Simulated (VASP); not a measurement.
# SiC in VASP: single point with PBE+D4

Aim: the single point of SiC with PBE+D4.

All numbers are computed with VASP 6.6.1; they aren't measurements. Logs are shortened: lines on timing, memory, paths and dates and some standing lists are left out, and cuts for length are marked.

## Step 1: The cell of the first run

The cell holds a slab with vacuum, 8 atoms: a = 6.288 Å, b = 6.288 Å, c = 21.160 Å, α = 90.00°, β = 90.00°, γ = 120.00°.

## Step 2: Single point, PBE+D4

Input file INCAR:

```
SYSTEM = SiC
PREC = Accurate ; ENCUT = 520
EDIFF = 1E-6 ; ISMEAR = 0
SIGMA = 0.04 ; LREAL = .FALSE.
LASPH = .TRUE. ; NELM = 120
ALGO = Normal ; ISIF = 2
LWAVE = .FALSE. ; LCHARG = .FALSE.
LDIPOL = .TRUE. ; IDIPOL = 3
DIPOL = 0.5 0.5 0.648 ; GGA = PE
IVDW = 13 ; NBANDS = 26
GGA_COMPAT = .FALSE. ; NELMDL = -8
```

Input file KPOINTS:

```
regular mesh
0
G
  6 6 1
  0 0 0
```

Input file POSCAR:

```
SiC
1.0
    0.0000000000      6.2881513757      0.0000000000
   -5.4456988342     -3.1440756879      0.0000000000
    0.0000000000      0.0000000000     21.1600000000
Si C
4 4
Direct
    0.1666666667      0.3333333333      0.6470496407
    0.1655335664      0.8325871305      0.6470782161
    0.6660478046      0.3332136292      0.6479468105
    0.6659128082      0.8337048182      0.6470778013
    0.3327339540      0.1656068422      0.6483650288
    0.3326955128      0.6665441916      0.6473386705
    0.8336542469      0.1674918128      0.6483615636
    0.8317460493      0.6665303650      0.6484107399
```

Potentials or basis: VASP PAW PBE potentials, release 64 (Si, C).

Launch:

```sh
cat potpaw_PBE.64/Si/POTCAR potpaw_PBE.64/C/POTCAR > POTCAR
mpirun -np 1 vasp_std > vasp.out
```

OUTCAR:

```text
SYSTEM = SiC
   PREC = Accurate
   ENCUT = 520
   EDIFF = 1E-6
   ISMEAR = 0
   LREAL = .FALSE.
   LASPH = .TRUE.
   NELM = 120
   ISIF = 2
   GGA = PE
   IVDW = 13
   NELMDL = -8

 ion  position               nearest neighbor table
   1  0.167  0.333  0.647-   7 1.81   6 1.81   5 1.82   3 3.14   4 3.14   2 3.14   2 3.15   4 3.15
                             3 3.15
   2  0.166  0.833  0.647-   5 1.81   6 1.81   8 1.82   3 3.14   1 3.14   4 3.14   4 3.15   1 3.15
                             3 3.15
   3  0.666  0.333  0.648-   5 1.82   8 1.82   7 1.82   2 3.14   4 3.14   1 3.14   4 3.15   1 3.15
                             2 3.15
   4  0.666  0.834  0.647-   8 1.81   6 1.81   7 1.82   3 3.14   1 3.14   2 3.14   2 3.15   1 3.15
                             3 3.15
   5  0.333  0.166  0.648-   2 1.81   3 1.82   1 1.82
   6  0.333  0.667  0.647-   2 1.81   1 1.81   4 1.81
   7  0.834  0.167  0.648-   1 1.81   3 1.82   4 1.82
   8  0.832  0.667  0.648-   4 1.81   3 1.82   2 1.82

  LATTYP: Found a hexagonal cell.
 ALAT       =     6.2881513757
 C/A-ratio  =     3.3650589395

  Lattice vectors:

 A1 = (   0.0000000000,   6.2881513757,   0.0000000000)
 A2 = (  -5.4456988342,  -3.1440756879,   0.0000000000)
 A3 = (   0.0000000000,   0.0000000000,  21.1600000000)

Analysis of symmetry for initial positions (statically):
=====================================================================
 Subroutine PRICEL returns:
 Original cell was already a primitive cell.

 Routine SETGRP: Setting up the symmetry group for a
 hexagonal supercell.

 Subroutine GETGRP returns: Found  1 space group operations
 (whereof  1 operations were pure point group operations)
 out of a pool of 24 trial point group operations.

The static configuration has the point symmetry C_1 .

Analysis of symmetry for dynamics (positions and initial velocities):
=====================================================================
 Subroutine PRICEL returns:
 Original cell was already a primitive cell.

 Routine SETGRP: Setting up the symmetry group for a
 hexagonal supercell.

 Subroutine GETGRP returns: Found  1 space group operations
 (whereof  1 operations were pure point group operations)
 out of a pool of 24 trial point group operations.

[... 113 lines left out ...]
   ISIF   =      2    stress and relaxation
   ISYM   =      2    0-nonsym 1-usesym 2-fastsym
   POTIM  = 0.5000    time-step for ionic-motion
   TEBEG  =    0.0;   TEEND  =   0.0 temperature during run
   PSTRESS=    0.0 pullay stress
   NELECT =      32.0000    total number of electrons
   NUPDOWN=      -1.0000    fix difference up-down
   EMIN   =  10.00;   EMAX   =-10.00  energy-range for DOS
   EFERMI =   0.00;   METHOD = LEGACY
   ISMEAR =     0;   SIGMA  =   0.04  broadening in eV -4-tet -1-fermi 0-gaus
   EFERMI_NEDOS =   21; number of points for ismear=-14 and -15
   IALGO  =     38    algorithm
   IMIX   =      4    mixing-type and parameters
     AMIX     =   0.40;   BMIX     =  1.00
     AMIX_MAG =   1.60;   BMIX_MAG =  1.00
  volume/ion in A,a.u.               =      90.57       611.22
  Fermi-wavevector in a.u.,A,eV,Ry     =   0.578665  1.093519  4.555958  0.334853
  Thomas-Fermi vector in A             =   1.622063
   LORBIT       =      0    0 simple, 1 ext, 2 COOP (PROOUT), +10 PAW based schemes
   GGA     = PE    functional components
   LHFCALC =     F    Hartree Fock is set to
   AEXX    =    0.0000 exact exchange contribution
   IVDW    =    13    specifies the selected vdW correction
   LEPSILON=     F    determine dielectric tensor
   LRPA    =     F    only Hartree local field effects (RPA)
 non-spin polarized calculation
 Gauss-broadening in eV      SIGMA  =   0.04
  energy-cutoff  :      520.00
  volume of cell :      724.59
 maximum number of plane-waves:     19554
   NGX = 23   NGY = 23   NGZ = 79

 dipolmoment           0.000000      0.000000     -0.000001 electrons x Angstroem

 number of electron      32.0000002 magnetization

 dipolmoment           0.000000      0.000000      0.015847 electrons x Angstroem

 Free energy of the ion-electron system (eV)
  ---------------------------------------------------
  ext. energy  EPLUGINS =         0.00000000
  ---------------------------------------------------
  free energy    TOTEN  =       -56.09955079 eV

  energy without entropy =      -56.09955079  energy(sigma->0) =      -56.09955079

 E-fermi :  -3.3090     XC(G=0):  -2.0493

 val. band max:       -3.5167902602   @ k =   0.3333   0.3333   0.0000
 cond. band min:      -1.1155302333   @ k =   0.3333   0.3333   0.0000
 fundamental gap:      2.4012600269
 Fermi energy:        -3.3089639398

 k-point     1 :       0.0000    0.0000    0.0000
  band No.  band energies     occupation
      1     -17.0219      2.00000
      2     -14.2032      2.00000
      3     -14.1948      2.00000
      4     -14.1946      2.00000
      5     -11.3246      2.00000
      6     -11.3245      2.00000
[... 569 lines left out ...]
     25       2.7188      0.00000
     26       2.7214      0.00000

------------------------ aborting loop because EDIFF is reached ----------------------------------------

 vacuum level on the upper side and lower side of the slab       (xc-potential included)        -0.081        -0.162

  DFT-D4 for vdW energy calculation

  Edisp (eV):   -1.33403

  FORCE on cell =-STRESS in cart. coord.  units (eV):
  Direction    XX          YY          ZZ          XY          YZ          ZX
  --------------------------------------------------------------------------------------
  -------------------------------------------------------------------------------------
  Total      -5.62341    -5.62391    -0.03670    -0.00013     0.00006    -0.00002
  in kB     -12.43421   -12.43530    -0.08114    -0.00028     0.00013    -0.00006
  external pressure =       -8.32 kB  Pullay stress =        0.00 kB

 VOLUME and BASIS-vectors are now :
 -----------------------------------------------------------------------------
  energy-cutoff  :      520.00
  volume of cell :      724.59
      direct lattice vectors                 reciprocal lattice vectors
     0.000000000  6.288151376  0.000000000    -0.091815581  0.159029250  0.000000000
    -5.445698834 -3.144075688  0.000000000    -0.183631161  0.000000000  0.000000000
     0.000000000  0.000000000 21.160000000     0.000000000  0.000000000  0.047258979

 POSITION                                       TOTAL-FORCE (eV/Angst)
 -----------------------------------------------------------------------------------
     -1.81523      0.00000     13.69157         0.034314      0.029823      0.129457
     -4.53402     -1.57682     13.69218         0.007684     -0.044126      0.126776
     -1.81458      3.14056     13.71055         0.000814      0.000720      0.027113
     -4.54011      1.56613     13.69217        -0.042726      0.013785      0.126664
     -0.90184      1.57160     13.71940        -0.076129     -0.053626     -0.112585
     -3.62980     -0.00363     13.69769         0.000186      0.001388     -0.070295
     -0.91211      4.71554     13.71933         0.082801     -0.041105     -0.112317
     -3.62972      3.13452     13.72037        -0.006942      0.093141     -0.114813
 -----------------------------------------------------------------------------------
    total drift:                               -0.000026      0.000123     -0.000105

  FREE ENERGIE OF THE ION-ELECTRON SYSTEM (eV)
  ---------------------------------------------------
  free  energy   TOTEN  =       -57.4335786703 eV

  energy  without entropy=      -57.4335786703  energy(sigma->0) =      -57.43357867

 vacuum level on the upper side and lower side of the slab         1.495         1.412
```

OSZICAR:

```text
N       E                     dE             d eps       ncg     rms          rms(c)
DAV:   1     0.240243108814E+03    0.24024E+03   -0.93599E+03  1064   0.825E+02
DAV:   2    -0.116593865127E+02   -0.25190E+03   -0.23658E+03  1670   0.175E+02
DAV:   3    -0.635537403842E+02   -0.51894E+02   -0.50999E+02  1526   0.813E+01
[... 19 lines left out ...]
DAV:  23    -0.560995424922E+02   -0.23992E-04   -0.15170E-06   992   0.261E-03    0.715E-04
DAV:  24    -0.560995467463E+02   -0.42540E-05   -0.13790E-07   958   0.109E-03    0.166E-04
DAV:  25    -0.560995489310E+02   -0.21847E-05   -0.85539E-08   926   0.752E-04    0.214E-04
DAV:  26    -0.560995503209E+02   -0.13900E-05   -0.19325E-08   932   0.439E-04    0.130E-04
DAV:  27    -0.560995507852E+02   -0.46426E-06   -0.31768E-09   988   0.230E-04
   1 F= -.57433579E+02 E0= -.57433579E+02  d E =-.236861E-14
```

It took 20 min on 1 thread of Oxide Virtual Turin-like, shared host; peak memory 0.83 GiB.

Results:

```
Free energy                : -57.4336 eV
Largest force              : 0.148 eV/Å
Band gap on the k mesh     : 2.40 eV
Dispersion energy per atom : -0.167 eV
```

Forces in eV/Å, atoms in the order of the input:
```
Si   0.034  0.030  0.129
Si   0.008 -0.044  0.127
Si   0.001  0.001  0.027
Si  -0.043  0.014  0.127
C   -0.076 -0.054 -0.113
C    0.000  0.001 -0.070
C    0.083 -0.041 -0.112
C   -0.007  0.093 -0.115
```

Levels at points of the mesh, in eV from the valence-band top:
```tsv
k point	band 13	band 14	band 15	band 16	band 17	band 18	band 19	band 20
(0.00, 0.00, 0.00)	-1.40	-0.69	-0.68	-0.68	2.44	2.44	2.44	2.97
(0.50, 0.00, 0.00)	-2.25	-2.24	-0.88	-0.87	3.23	3.25	3.98	3.98
(0.00, 0.50, 0.00)	-2.25	-2.24	-0.88	-0.87	3.23	3.25	3.98	3.98
(0.50, 0.50, 0.00)	-2.25	-2.24	-0.88	-0.87	3.23	3.25	3.98	3.98
```
